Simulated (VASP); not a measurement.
# ScGe6C6 in VASP: single point with PBE

Aim: the single point of ScGe6C6 with PBE.

Everything below comes from runs of VASP 6.6.1. Logs are shortened: lines on timing, memory, paths and dates and some standing lists are left out, and cuts for length are marked.

## 1. The cell of the first run

The typed cell holds 13 atoms: a = 4.773 Å, b = 4.773 Å, c = 7.613 Å, α = 90.00°, β = 90.00°, γ = 120.00°.

## 2. Single point, PBE

Input file INCAR:

```
PREC = Accurate
ENCUT = 520
EDIFF = 1E-7
ISMEAR = -1
SIGMA = 0.1
LREAL = F
LASPH = T
NELM = 60
ALGO = Normal
ISIF = 2
LWAVE = F
LCHARG = T
GGA = PE
LELF = T
LVHAR = T
NBANDS = 72
```

Input file KPOINTS:

```
regular mesh
0
Gamma
  8 8 5
```

Input file POSCAR:

```
ScGe6C6
1.0
    4.7727730000      0.0000000000      0.0000000000
   -2.3863860000      4.1333450000      0.0000000000
    0.0000000000      0.0000000000      7.6125960000
Sc Ge C
1 6 6
Direct
    0.0000000000      0.0000000000      0.0000000000
    0.3333000000      0.6667000000      0.5000000000
    0.6666000000      0.3333000000      0.5000000000
    0.3333000000      0.6667000000      0.0000000000
    0.6666000000      0.3333000000      0.0000000000
    0.0000000000      0.0000000000      0.3410000000
    0.0000000000      0.0000000000      0.6590000000
    0.5000000000      0.0000000000      0.2480000000
    0.5000000000      0.5000000000      0.2480000000
    0.0000000000      0.5000000000      0.2480000000
    0.0000000000      0.5000000000      0.7520000000
    0.5000000000      0.5000000000      0.7520000000
    0.5000000000      0.0000000000      0.7520000000
```

Potentials or basis: VASP PAW PBE potentials, release 64 (Sc_sv, Ge_d, C).

On the command line:

```console
> cat potpaw_PBE.64/Sc_sv/POTCAR potpaw_PBE.64/Ge_d/POTCAR potpaw_PBE.64/C/POTCAR > POTCAR
> mpirun -np 1 vasp_std > vasp.out
```

OUTCAR:

```text
PREC = Accurate
   ENCUT = 520
   EDIFF = 1E-7
   ISMEAR = -1
   LREAL = F
   LASPH = T
   NELM = 60
   ISIF = 2
   GGA = PE

 ion  position               nearest neighbor table
   1  0.000  0.000  0.000-   6 2.60   7 2.60   4 2.76   5 2.76   5 2.76   4 2.76   4 2.76   5 2.76

   2  0.333  0.667  0.500-  10 2.36  11 2.36   8 2.36  13 2.36  12 2.36   9 2.36   3 2.76   3 2.76
                             3 2.76
   3  0.667  0.333  0.500-   9 2.36  12 2.36   8 2.36  13 2.36  10 2.36  11 2.36   2 2.76   2 2.76
                             2 2.76
   4  0.333  0.667  0.000-  10 2.34  11 2.34   8 2.34  13 2.34  12 2.34   9 2.34   1 2.76   5 2.76
                             5 2.76   1 2.76   5 2.76   1 2.76
   5  0.667  0.333  0.000-   9 2.34  12 2.34   8 2.34  13 2.34  10 2.34  11 2.34   1 2.76   4 2.76
                             1 2.76   4 2.76   4 2.76   1 2.76
   6  0.000  0.000  0.341-   7 2.42   8 2.49   8 2.49  10 2.49  10 2.49   9 2.49   9 2.49   1 2.60

   7  0.000  0.000  0.659-   6 2.42  13 2.49  13 2.49  11 2.49  11 2.49  12 2.49  12 2.49   1 2.60

   8  0.500  0.000  0.248-   5 2.34   4 2.34   3 2.36   2 2.36   6 2.49   6 2.49
   9  0.500  0.500  0.248-   5 2.34   4 2.34   3 2.36   2 2.36   6 2.49   6 2.49
  10  0.000  0.500  0.248-   4 2.34   5 2.34   2 2.36   3 2.36   6 2.49   6 2.49
  11  0.000  0.500  0.752-   4 2.34   5 2.34   2 2.36   3 2.36   7 2.49   7 2.49
  12  0.500  0.500  0.752-   5 2.34   4 2.34   3 2.36   2 2.36   7 2.49   7 2.49
  13  0.500  0.000  0.752-   5 2.34   4 2.34   3 2.36   2 2.36   7 2.49   7 2.49

  LATTYP: Found a hexagonal cell.
 ALAT       =     4.7727730000
 C/A-ratio  =     1.5950048326

  Lattice vectors:

 A1 = (   4.7727730000,   0.0000000000,   0.0000000000)
 A2 = (  -2.3863860000,   4.1333450000,   0.0000000000)
 A3 = (   0.0000000000,   0.0000000000,   7.6125960000)

Analysis of symmetry for initial positions (statically):
=====================================================================
 Subroutine PRICEL returns:
 Original cell was already a primitive cell.

 Routine SETGRP: Setting up the symmetry group for a
 hexagonal supercell.

 Subroutine GETGRP returns: Found  4 space group operations
 (whereof  4 operations were pure point group operations)
 out of a pool of 24 trial point group operations.

The static configuration has the point symmetry C_2v.

Analysis of symmetry for dynamics (positions and initial velocities):
=====================================================================
 Subroutine PRICEL returns:
 Original cell was already a primitive cell.

 Routine SETGRP: Setting up the symmetry group for a
 hexagonal supercell.

 Subroutine GETGRP returns: Found  4 space group operations
 (whereof  4 operations were pure point group operations)
 out of a pool of 24 trial point group operations.

The dynamic configuration has the point symmetry C_2v.

 Subroutine INISYM returns: Found  4 space group operations
 (whereof  4 operations are pure point group operations),
 and found     1 'primitive' translations

----------------------------------------------------------------------------------------

                                     Primitive cell

  volume of cell :     150.1776

  direct lattice vectors                    reciprocal lattice vectors
     4.772773000  0.000000000  0.000000000     0.209521802  0.120967375  0.000000000
    -2.386386000  4.133345000  0.000000000     0.000000000  0.241934801  0.000000000
     0.000000000  0.000000000  7.612596000     0.000000000  0.000000000  0.131361233

  length of vectors
     4.772773000  4.772774773  7.612596000     0.241934891  0.241934801  0.131361233

  position of ions in fractional coordinates (direct lattice)
     0.000000000  0.000000000  0.000000000
     0.333300000  0.666700000  0.500000000
     0.666600000  0.333300000  0.500000000
     0.333300000  0.666700000  0.000000000
     0.666600000  0.333300000  0.000000000
     0.000000000  0.000000000  0.341000000
     0.000000000  0.000000000  0.659000000
     0.500000000  0.000000000  0.248000000
     0.500000000  0.500000000  0.248000000
     0.000000000  0.500000000  0.248000000
     0.000000000  0.500000000  0.752000000
[... 25 lines left out ...]
 generate k-points for:    8    8    5

 Generating k-lattice:

  Cartesian coordinates                     Fractional coordinates (reciprocal lattice)
     0.026190225  0.015120922  0.000000000     0.125000000  0.000000000  0.000000000
     0.000000000  0.030241850  0.000000000     0.000000000  0.125000000  0.000000000
     0.000000000  0.000000000  0.026272247     0.000000000  0.000000000  0.200000000

  Length of vectors
     0.030241861  0.030241850  0.026272247

  Shift w.r.t. Gamma in fractional coordinates (k-lattice)
     0.000000000  0.000000000  0.000000000

 Subroutine IBZKPT returns following result:
 ===========================================

 Found     63 irreducible k-points:

 Following reciprocal coordinates:
            Coordinates               Weight
  0.000000  0.000000  0.000000      1.000000
  0.125000  0.000000  0.000000      4.000000
  0.000000  0.125000  0.000000      2.000000
  0.250000  0.000000  0.000000      4.000000
  0.000000  0.250000  0.000000      2.000000
  0.375000  0.000000  0.000000      4.000000
[... 16 lines left out ...]
  0.125000  0.000000  0.200000      8.000000
  0.000000  0.125000  0.200000      4.000000
 [... further k-points ...]
   k-points           NKPTS =     63   k-points in BZ     NKDIM =     63   number of bands    NBANDS=     72
   number of dos      NEDOS =    301   number of ions     NIONS =     13
   total plane-waves  NPLWV =  77760
   dimension x,y,z NGX =    36 NGY =   36 NGZ =   60
   dimension x,y,z NGXF=    72 NGYF=   72 NGZF=  120
   ions per type =               1   6   6
   NGX,Y,Z   is equivalent  to a cutoff of  12.54, 12.54, 13.10 a.u.
   NGXF,Y,Z  is equivalent  to a cutoff of  25.08, 25.08, 26.21 a.u.
 SYSTEM =  unknown system
   PREC   = accura    normal or accurate (medium, high low for compatibility)
   ISTART =      0    job   : 0-new  1-cont  2-samecut
   ICHARG =      2    charge: 1-file 2-atom 10-const
   ISPIN  =      1    spin polarized calculation?
   LNONCOLLINEAR =      F non collinear calculations
   LSORBIT =      F    spin-orbit coupling
   LASPH  =      T    aspherical Exc in radial PAW
   ENCUT  =  520.0 eV  38.22 Ry    6.18 a.u.   8.87  8.87 14.15*2*pi/ulx,y,z
   NELM   =     60;   NELMIN=  2; NELMDL= -5     # of ELM steps
   EDIFF  = 0.1E-06   stopping-criterion for ELM
   LREAL  =      F    real-space projection
   EDIFFG = 0.1E-05   stopping-criterion for IOM
   NSW    =      0    number of steps for IOM
   IBRION =     -1    ionic relax: 0-MD 1-quasi-New 2-CG
   NFREE  =      0    steps in history (QN), initial steepest desc. (CG)
   ISIF   =      2    stress and relaxation
   ISYM   =      2    0-nonsym 1-usesym 2-fastsym
   POTIM  = 0.5000    time-step for ionic-motion
   TEBEG  =    0.0;   TEEND  =   0.0 temperature during run
   PSTRESS=    0.0 pullay stress
   NELECT =     119.0000    total number of electrons
   NUPDOWN=      -1.0000    fix difference up-down
   EMIN   =  10.00;   EMAX   =-10.00  energy-range for DOS
   EFERMI =   0.00;   METHOD = LEGACY
   ISMEAR =    -1;   SIGMA  =   0.10  broadening in eV -4-tet -1-fermi 0-gaus
   EFERMI_NEDOS =   21; number of points for ismear=-14 and -15
   IALGO  =     38    algorithm
   IMIX   =      4    mixing-type and parameters
     AMIX     =   0.40;   BMIX     =  1.00
     AMIX_MAG =   1.60;   BMIX_MAG =  1.00
  volume/ion in A,a.u.               =      11.55        77.96
  Fermi-wavevector in a.u.,A,eV,Ry     =   1.514917  2.862777 31.224997  2.294973
  Thomas-Fermi vector in A             =   2.624510
   LORBIT       =      0    0 simple, 1 ext, 2 COOP (PROOUT), +10 PAW based schemes
   GGA     = PE    functional components
   LHFCALC =     F    Hartree Fock is set to
   AEXX    =    0.0000 exact exchange contribution
   IVDW    =     0    specifies the selected vdW correction
   LEPSILON=     F    determine dielectric tensor
   LRPA    =     F    only Hartree local field effects (RPA)
 non-spin polarized calculation
  energy-cutoff  :      520.00
  volume of cell :      150.18
 maximum number of plane-waves:      4070
   NGX = 17   NGY = 17   NGZ = 29

 number of electron     119.0000073 magnetization

 Free energy of the ion-electron system (eV)
  ---------------------------------------------------
  ext. energy  EPLUGINS =         0.00000000
  ---------------------------------------------------
  free energy    TOTEN  =       -62.20803262 eV

  energy without entropy =      -61.99081252  energy(sigma->0) =      -62.09942257

 E-fermi :   8.6313     XC(G=0): -12.4196

 val. band max:        8.6254023731   @ k =   0.0000   0.2500   0.0000
 cond. band min:       8.6512178376   @ k =   0.5000   0.2500   0.4000
 fundamental gap:      0.0258154645
 Fermi energy:         8.6312870068

 k-point     1 :       0.0000    0.0000    0.0000
  band No.  band energies     occupation
      1     -40.8435      2.00000
      2     -19.6159      2.00000
      3     -19.5941      2.00000
      4     -19.5940      2.00000
      5     -16.4970      2.00000
      6     -16.4178      2.00000
[... 1765 lines left out ...]
     70      11.6344      0.00000
     71      11.8938      0.00000

 [... further k-points ...]

 [bands above 71 left out]

------------------------ aborting loop because EDIFF is reached ----------------------------------------

  FORCE on cell =-STRESS in cart. coord.  units (eV):
  Direction    XX          YY          ZZ          XY          YZ          ZX
  --------------------------------------------------------------------------------------
  -------------------------------------------------------------------------------------
  Total       19.0193859     19.0188936      9.4631658      0.0000023      0.0000000      0.0000000
  in kB      202.9092541    202.9040022    100.9582496      0.0000245      0.0000000      0.0000000
  external PRESSURE =     168.9238353 kB  Pullay stress =       0.0000000 kB

 VOLUME and BASIS-vectors are now :
 -----------------------------------------------------------------------------
  energy-cutoff  :      520.00
  volume of cell :      150.18
      direct lattice vectors                 reciprocal lattice vectors
     4.772773000  0.000000000  0.000000000     0.209521802  0.120967375  0.000000000
    -2.386386000  4.133345000  0.000000000     0.000000000  0.241934801  0.000000000
     0.000000000  0.000000000  7.612596000     0.000000000  0.000000000  0.131361233

 POSITION                                       TOTAL-FORCE (eV/Angst)
 -----------------------------------------------------------------------------------
      0.00000      0.00000      0.00000        -0.002066     -0.000000      0.000000
     -0.00024      2.75570      3.80630         0.000349     -0.001175      0.000000
      2.38615      1.37764      3.80630         0.000349      0.001175      0.000000
     -0.00024      2.75570      0.00000         0.000852     -0.001243      0.000000
      2.38615      1.37764      0.00000         0.000852      0.001243      0.000000
      0.00000      0.00000      2.59590        -0.000692     -0.000000     -0.729723
      0.00000      0.00000      5.01670        -0.000692     -0.000000      0.729723
      2.38639      0.00000      1.88792         0.000469     -0.000000     -0.276514
      1.19319      2.06667      1.88792         0.000027      0.000255     -0.276505
     -1.19319      2.06667      1.88792         0.000027     -0.000255     -0.276505
     -1.19319      2.06667      5.72467         0.000027     -0.000255      0.276505
      1.19319      2.06667      5.72467         0.000027      0.000255      0.276505
      2.38639      0.00000      5.72467         0.000469     -0.000000      0.276514
 -----------------------------------------------------------------------------------
    total drift:                                0.000082      0.000000     -0.000000

  FREE ENERGIE OF THE ION-ELECTRON SYSTEM (eV)
  ---------------------------------------------------
  free  energy   TOTEN  =       -62.2080326220 eV

  energy  without entropy=      -61.9908125200  energy(sigma->0) =      -62.09942257
```

Wall time 17 min (1 thread of Intel Xeon 8481C, shared host); peak memory 0.62 GiB.

Results:

```
Free energy            : -62.2080 eV
Pressure               : 16.9 GPa
Largest force          : 0.730 eV/Å
Band gap on the k mesh : zero (an odd number of electrons rules out a gap without spin polarisation)
```

Forces on the atoms (eV/Å):
```
Sc  -0.002  0.000  0.000
Ge   0.000 -0.001  0.000
Ge   0.000  0.001  0.000
Ge   0.001 -0.001  0.000
Ge   0.001  0.001  0.000
Ge  -0.001  0.000 -0.730
Ge  -0.001  0.000  0.730
C    0.000  0.000 -0.277
C    0.000  0.000 -0.277
C    0.000  0.000 -0.277
C    0.000  0.000  0.277
C    0.000  0.000  0.277
C    0.000  0.000  0.277
```

Levels at points of the mesh, in eV from the Fermi level:
```tsv
k point	band 58	band 59	band 60	band 61	band 62	band 63
(0.00, 0.00, 0.00)	-0.74	-0.74	-0.22	-0.22	0.34	1.98
(0.50, 0.00, 0.00)	-0.92	-0.88	-0.88	-0.13	0.58	0.90
(0.00, 0.50, 0.00)	-0.92	-0.88	-0.88	-0.13	0.58	0.90
```

Caveat: the stress differs along the axes, from 10 to 20 GPa; an odd number of electrons without spin polarisation forces a metal; a magnetic or distorted state may lie lower.

The gap in the log of VASP goes by the Fermi energy; the results here count the filled bands.